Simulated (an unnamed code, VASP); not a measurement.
# Two plane-wave programs on CeHf3O8

```xyz
12
Lattice="5.1893 0.0000 0.0000 0.0000 5.1893 0.0000 0.0000 0.0000 5.1893" Properties=species:S:1:pos:R:3 pbc="T T T"
Ce    0.0000    0.0000    0.0000
Hf    2.5947    0.0000    2.5947
Hf    0.0000    2.5947    2.5947
Hf    2.5947    2.5947    0.0000
O     1.3342    1.3342    1.3342
O     3.8551    1.3342    3.8551
O     1.3342    3.8551    3.8551
O     3.8551    3.8551    1.3342
O     3.8551    3.8551    3.8551
O     1.3342    3.8551    1.3342
O     3.8551    1.3342    1.3342
O     1.3342    1.3342    3.8551
```

Alike in both runs: functional PBE; k mesh 6 × 6 × 6; occupations gaussian, width 0.02 eV; no spin polarisation.

The unnamed code relaxed the structure, and its values are those at the end. VASP's run is a single point on that final structure, the one shown.

|  | VASP | unnamed code |
| --- | --- | --- |
| version | VASP 6.6.1 | unnamed code |
| potentials or method | VASP PAW PBE potentials, release 64 (Ce, Hf_pv, O) | scalar-relativistic, plane waves, PAW |
| plane-wave cutoff (eV) | 520 | 420 |
| valence electrons in the cell | 90 | 138 |

|  | VASP | unnamed code | unnamed code less VASP |
| --- | --- | --- | --- |
| gap on the k mesh at the Fermi level (eV) | 2.03 | 2.03 | -0.006 |
| least direct gap on the mesh (eV) | 2.07 | 2.11 | +0.045 |
| pressure (GPa) | -2.4 | 0.0 | +2.46 |
| rms of the force components (eV/Å) | 0.047 | 0.001 | -0.0459 |

With one functional, cell and mesh, what is left measures potentials, basis and numerics. VASP's potentials hold 90 valence electrons a cell and the unnamed code's 138, so a difference there can come from the potentials and not from the codes.

Neither program's run includes spin-orbit coupling.

How long it took:

- unnamed code: 58 s of wall time on 1 thread of an Arm Neoverse V2, started by `dft run input.yaml --threads 1 --pin off --max-ram 2560MiB --backend cpu --events-out ev --progress --plain --runs-dir out`.

Each time is that of a single run on a host shared with other jobs, which can slow it. The unnamed code's time covers its whole relaxation, of 3 steps. The unnamed code was a development build.
